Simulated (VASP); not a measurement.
# ZnPb2N2 (P-3m1) in VASP: single point with PBE+D3(BJ)

Aim: the single point of ZnPb2N2 with PBE+D3(BJ).

All numbers are computed with VASP 6.6.1; they aren't measurements. Logs are shortened: lines on timing, memory, paths and dates and some standing lists are left out, and cuts for length are marked.

## 1. The cell of the first run

It takes space group P-3m1 (No. 164, trigonal). The conventional cell has a = 3.674 Å, b = 3.674 Å, c = 9.267 Å, α = 90.00°, β = 90.00°, γ = 120.00°. Within 2.4 Å of Zn (site symmetry -3m) lie 2 N at 1.84 Å. Within 3.1 Å of Pb (site symmetry 3m) lie 3 N at 2.37 Å. N (site symmetry 3m) has 1 Zn at 1.84 Å and 3 Pb at 2.37 Å within 2.4 Å.

## 2. Single point, PBE+D3(BJ)

File INCAR:

```
SYSTEM = ZnPb2N2
PREC = Accurate ; ENCUT = 600
EDIFF = 1E-6 ; ISMEAR = 0
SIGMA = 0.01 ; LREAL = .False.
LASPH = .True. ; NELM = 120
ALGO = Normal ; ISIF = 2
LWAVE = .False. ; LCHARG = .False.
GGA = PE ; IVDW = 12
NBANDS = 33 ; GGA_COMPAT = .False.
```

File KPOINTS:

```
Automatic mesh
0
Gamma
  5 5 2
  0 0 0
```

File POSCAR:

```
ZnPb2N2
1.0
    3.6736460000      0.0000000000      0.0000000000
   -1.8368230000      3.1814710000      0.0000000000
    0.0000000000      0.0000000000      9.2671570000
Zn Pb N
1 2 2
Direct
    0.0000000000      0.0000000000      0.5000000000
    0.6666666667      0.3333333333      0.1869330000
    0.3333333333      0.6666666667      0.8130670000
    0.0000000000      0.0000000000      0.6983190000
    0.0000000000      0.0000000000      0.3016810000
```

Potentials or basis: VASP PAW PBE potentials, release 64 (Zn, Pb_d, N).

Launch:

```console
$ cat potpaw_PBE.64/Zn/POTCAR potpaw_PBE.64/Pb_d/POTCAR potpaw_PBE.64/N/POTCAR > POTCAR
$ mpirun -np 1 vasp_std > vasp.out
```

OUTCAR:

```text
SYSTEM = ZnPb2N2
   PREC = Accurate
   ENCUT = 600
   EDIFF = 1E-6
   ISMEAR = 0
   LREAL = .False.
   LASPH = .True.
   NELM = 120
   ISIF = 2
   GGA = PE
   IVDW = 12
 IVDW          = 12

 ion  position               nearest neighbor table
   1  0.000  0.000  0.500-   4 1.84   5 1.84   2 3.59   3 3.59   2 3.59   3 3.59   2 3.59   3 3.59

   2  0.667  0.333  0.187-   5 2.37   5 2.37   5 2.37   1 3.59   1 3.59   1 3.59   3 4.06   3 4.06
                             3 4.06
   3  0.333  0.667  0.813-   4 2.37   4 2.37   4 2.37   1 3.59   1 3.59   1 3.59   2 4.06   2 4.06
                             2 4.06
   4  0.000  0.000  0.698-   1 1.84   3 2.37   3 2.37   3 2.37
   5  0.000  0.000  0.302-   1 1.84   2 2.37   2 2.37   2 2.37

  LATTYP: Found a hexagonal cell.
 ALAT       =     3.6736460000
 C/A-ratio  =     2.5226047910

  Lattice vectors:

 A1 = (   3.6736460000,   0.0000000000,   0.0000000000)
 A2 = (  -1.8368230000,   3.1814710000,   0.0000000000)
 A3 = (   0.0000000000,   0.0000000000,   9.2671570000)

Analysis of symmetry for initial positions (statically):
=====================================================================
 Subroutine PRICEL returns:
 Original cell was already a primitive cell.

 Routine SETGRP: Setting up the symmetry group for a
 hexagonal supercell.

 Subroutine GETGRP returns: Found 12 space group operations
 (whereof 12 operations were pure point group operations)
 out of a pool of 24 trial point group operations.

The static configuration has the point symmetry D_3d.

Analysis of symmetry for dynamics (positions and initial velocities):
=====================================================================
 Subroutine PRICEL returns:
 Original cell was already a primitive cell.

 Routine SETGRP: Setting up the symmetry group for a
 hexagonal supercell.

 Subroutine GETGRP returns: Found 12 space group operations
 (whereof 12 operations were pure point group operations)
 out of a pool of 24 trial point group operations.

The dynamic configuration has the point symmetry D_3d.

 Subroutine INISYM returns: Found 12 space group operations
 (whereof 12 operations are pure point group operations),
 and found     1 'primitive' translations

----------------------------------------------------------------------------------------

                                     Primitive cell

  volume of cell :     108.3108

  direct lattice vectors                    reciprocal lattice vectors
     3.673646000  0.000000000  0.000000000     0.272209135  0.157160006  0.000000000
    -1.836823000  3.181471000  0.000000000     0.000000000  0.314320011  0.000000000
     0.000000000  0.000000000  9.267157000     0.000000000  0.000000000  0.107907959

  length of vectors
     3.673646000  3.673646207  9.267157000     0.314320029  0.314320011  0.107907959

  position of ions in fractional coordinates (direct lattice)
     0.000000000  0.000000000  0.500000000
     0.666666667  0.333333333  0.186933000
     0.333333333  0.666666667  0.813067000
     0.000000000  0.000000000  0.698319000
     0.000000000  0.000000000  0.301681000

  ion indices of the primitive-cell ions
   primitive index   ion index
                 1           1
                 2           2
                 3           3
                 4           4
                 5           5

----------------------------------------------------------------------------------------

 KPOINTS: Automatic mesh

Automatic generation of k-mesh.
 Grid dimensions read from file:
 generate k-points for:    5    5    2

 Generating k-lattice:

  Cartesian coordinates                     Fractional coordinates (reciprocal lattice)
     0.054441827  0.031432001  0.000000000     0.200000000  0.000000000  0.000000000
     0.000000000  0.062864002  0.000000000     0.000000000  0.200000000  0.000000000
     0.000000000  0.000000000  0.053953980     0.000000000  0.000000000  0.500000000

  Length of vectors
     0.062864006  0.062864002  0.053953980

  Shift w.r.t. Gamma in fractional coordinates (k-lattice)
     0.000000000  0.000000000  0.000000000

 Subroutine IBZKPT returns following result:
 ===========================================

 Found     10 irreducible k-points:

 Following reciprocal coordinates:
            Coordinates               Weight
  0.000000  0.000000  0.000000      1.000000
  0.200000 -0.000000  0.000000      6.000000
  0.400000 -0.000000  0.000000      6.000000
  0.200000  0.200000  0.000000      6.000000
  0.400000  0.200000  0.000000      6.000000
  0.000000  0.000000  0.500000      1.000000
  0.200000 -0.000000  0.500000      6.000000
  0.400000 -0.000000  0.500000      6.000000
  0.200000  0.200000  0.500000      6.000000
  0.400000  0.200000  0.500000      6.000000
   k-points           NKPTS =     10   k-points in BZ     NKDIM =     10   number of bands    NBANDS=     33
   number of dos      NEDOS =    301   number of ions     NIONS =      5
   total plane-waves  NPLWV =  72000
   dimension x,y,z NGX =    30 NGY =   30 NGZ =   80
   dimension x,y,z NGXF=    60 NGYF=   60 NGZF=  160
   ions per type =               1   2   2
   NGX,Y,Z   is equivalent  to a cutoff of  13.58, 13.58, 14.35 a.u.
   NGXF,Y,Z  is equivalent  to a cutoff of  27.15, 27.15, 28.70 a.u.
 SYSTEM =  ZnPb2N2
   PREC   = accura    normal or accurate (medium, high low for compatibility)
   ISTART =      0    job   : 0-new  1-cont  2-samecut
   ICHARG =      2    charge: 1-file 2-atom 10-const
   ISPIN  =      1    spin polarized calculation?
   LNONCOLLINEAR =      F non collinear calculations
   LSORBIT =      F    spin-orbit coupling
   LASPH  =      T    aspherical Exc in radial PAW
   ENCUT  =  600.0 eV  44.10 Ry    6.64 a.u.   7.34  7.34 18.51*2*pi/ulx,y,z
   NELM   =    120;   NELMIN=  2; NELMDL= -5     # of ELM steps
   EDIFF  = 0.1E-05   stopping-criterion for ELM
   LREAL  =      F    real-space projection
   EDIFFG = 0.1E-04   stopping-criterion for IOM
   NSW    =      0    number of steps for IOM
   IBRION =     -1    ionic relax: 0-MD 1-quasi-New 2-CG
   NFREE  =      0    steps in history (QN), initial steepest desc. (CG)
   ISIF   =      2    stress and relaxation
   ISYM   =      2    0-nonsym 1-usesym 2-fastsym
   POTIM  = 0.5000    time-step for ionic-motion
   TEBEG  =    0.0;   TEEND  =   0.0 temperature during run
   PSTRESS=    0.0 pullay stress
   NELECT =      50.0000    total number of electrons
   NUPDOWN=      -1.0000    fix difference up-down
   EMIN   =  10.00;   EMAX   =-10.00  energy-range for DOS
   EFERMI =   0.00;   METHOD = LEGACY
   ISMEAR =     0;   SIGMA  =   0.01  broadening in eV -4-tet -1-fermi 0-gaus
   EFERMI_NEDOS =   21; number of points for ismear=-14 and -15
   IALGO  =     38    algorithm
   IMIX   =      4    mixing-type and parameters
     AMIX     =   0.40;   BMIX     =  1.00
     AMIX_MAG =   1.60;   BMIX_MAG =  1.00
  volume/ion in A,a.u.               =      21.66       146.18
  Fermi-wavevector in a.u.,A,eV,Ry     =   1.265244  2.390964 21.780778  1.600842
  Thomas-Fermi vector in A             =   2.398507
   LORBIT       =      0    0 simple, 1 ext, 2 COOP (PROOUT), +10 PAW based schemes
   GGA     = PE    functional components
   LHFCALC =     F    Hartree Fock is set to
   AEXX    =    0.0000 exact exchange contribution
   IVDW    =    12    specifies the selected vdW correction
   LEPSILON=     F    determine dielectric tensor
   LRPA    =     F    only Hartree local field effects (RPA)
 non-spin polarized calculation
 Gauss-broadening in eV      SIGMA  =   0.01
  energy-cutoff  :      600.00
  volume of cell :      108.31
 maximum number of plane-waves:      3643
 NGX is ok and might be reduce to    30

 number of electron      49.9999999 magnetization

 Free energy of the ion-electron system (eV)
  ---------------------------------------------------
  ext. energy  EPLUGINS =         0.00000000
  ---------------------------------------------------
  free energy    TOTEN  =       -23.13707995 eV

  energy without entropy =      -23.13707995  energy(sigma->0) =      -23.13707995

 E-fermi :   3.9273     XC(G=0):  -9.5005

 val. band max:        3.8435733904   @ k =   0.2000  -0.0000   0.0000
 cond. band min:       4.5774963599   @ k =   0.0000   0.0000   0.0000
 fundamental gap:      0.7339229694
 Fermi energy:         3.9273167090

 k-point     1 :       0.0000    0.0000    0.0000
  band No.  band energies     occupation
      1     -12.3452      2.00000
      2     -12.3392      2.00000
      3     -12.2988      2.00000
      4     -12.2988      2.00000
      5     -12.2952      2.00000
      6     -12.2952      2.00000
[... 25 lines left out ...]
     32      10.8070      0.00000
     33      13.5314      0.00000

 k-point     2 :       0.2000   -0.0000    0.0000
  band No.  band energies     occupation
      1     -12.4612      2.00000
      2     -12.4431      2.00000
      3     -12.2548      2.00000
      4     -12.2434      2.00000
      5     -12.2422      2.00000
      6     -12.2345      2.00000
[... 25 lines left out ...]
     32      11.0682      0.00000
     33      11.4454      0.00000

 k-point     3 :       0.4000   -0.0000    0.0000
  band No.  band energies     occupation
      1     -12.6300      2.00000
      2     -12.5976      2.00000
      3     -12.2713      2.00000
      4     -12.2651      2.00000
      5     -12.2104      2.00000
      6     -12.1846      2.00000
[... 25 lines left out ...]
     32      10.0918      0.00000
     33      11.1659      0.00000

 k-point     4 :       0.2000    0.2000    0.0000
  band No.  band energies     occupation
      1     -12.5726      2.00000
      2     -12.5424      2.00000
      3     -12.2441      2.00000
      4     -12.2341      2.00000
      5     -12.2213      2.00000
      6     -12.2210      2.00000
[... 169 lines left out ...]
     32       9.9027      0.00000
     33      10.4515      0.00000

 k-point     9 :       0.2000    0.2000    0.5000
  band No.  band energies     occupation
      1     -12.5674      2.00000
      2     -12.5482      2.00000
      3     -12.2447      2.00000
      4     -12.2336      2.00000
      5     -12.2216      2.00000
      6     -12.2208      2.00000
[... 25 lines left out ...]
     32       9.9060      0.00000
     33      10.5223      0.00000

 k-point    10 :       0.4000    0.2000    0.5000
  band No.  band energies     occupation
      1     -12.6215      2.00000
      2     -12.6037      2.00000
      3     -12.2416      2.00000
      4     -12.2412      2.00000
      5     -12.2382      2.00000
      6     -12.2107      2.00000
[... 25 lines left out ...]
     32       9.2704      0.00000
     33      10.4971      0.00000

------------------------ aborting loop because EDIFF is reached ----------------------------------------

 Edisp (eV)   -1.22974

 E8    (eV) :    -0.5467

  FORCE on cell =-STRESS in cart. coord.  units (eV):
  Direction    XX          YY          ZZ          XY          YZ          ZX
  --------------------------------------------------------------------------------------
  -------------------------------------------------------------------------------------
  Total      -1.36320    -1.36321    -1.44228     0.00000     0.00000     0.00000
  in kB     -20.16508   -20.16508   -21.33472     0.00000     0.00000     0.00000
  external pressure =      -20.55 kB  Pullay stress =        0.00 kB

 VOLUME and BASIS-vectors are now :
 -----------------------------------------------------------------------------
  energy-cutoff  :      600.00
  volume of cell :      108.31
      direct lattice vectors                 reciprocal lattice vectors
     3.673646000  0.000000000  0.000000000     0.272209135  0.157160006  0.000000000
    -1.836823000  3.181471000  0.000000000     0.000000000  0.314320011  0.000000000
     0.000000000  0.000000000  9.267157000     0.000000000  0.000000000  0.107907959

 POSITION                                       TOTAL-FORCE (eV/Angst)
 -----------------------------------------------------------------------------------
      0.00000      0.00000      4.63358        -0.000000     -0.000000      0.000000
      1.83682      1.06049      1.73234         0.000000     -0.000000      0.039554
     -0.00000      2.12098      7.53482        -0.000000      0.000000     -0.039554
      0.00000      0.00000      6.47143        -0.000000      0.000000     -0.021448
      0.00000      0.00000      2.79573         0.000000     -0.000000      0.021448
 -----------------------------------------------------------------------------------
    total drift:                                0.000000     -0.000000     -0.000000

  FREE ENERGIE OF THE ION-ELECTRON SYSTEM (eV)
  ---------------------------------------------------
  free  energy   TOTEN  =       -24.3668192500 eV

  energy  without entropy=      -24.3668192500  energy(sigma->0) =      -24.36681925
```

Run time: 2 min. Hardware: 1 thread of Intel Xeon (Emerald Rapids), shared host; peak memory 0.27 GiB.

Results:

- Free energy: -24.3668 eV
- Pressure: -2.1 GPa
- Largest force: 0.040 eV/Å
- Band gap on the k mesh: 0.73 eV (least direct gap 1.36 eV)
- Dispersion energy per atom: -0.246 eV

Forces in eV/Å, atoms in the order of the input:
```
Zn   0.000  0.000  0.000
Pb   0.000  0.000  0.040
Pb   0.000  0.000 -0.040
N    0.000  0.000 -0.021
N    0.000  0.000  0.021
```

Levels at points of the mesh, in eV from the valence-band top:
| k point | band 22 | band 23 | band 24 | band 25 | band 26 | band 27 | band 28 | band 29 |
| --- | --- | --- | --- | --- | --- | --- | --- | --- |
| (0.00, 0.00, 0.00) | -1.10 | -0.78 | -0.63 | -0.63 | 0.73 | 3.54 | 4.02 | 6.55 |
| (0.00, 0.00, 0.50) | -1.10 | -1.10 | -0.62 | -0.62 | 0.87 | 3.30 | 4.48 | 6.51 |

Caveat: three body term missing; spin-orbit coupling is left out, which moves the levels of the heavy elements.
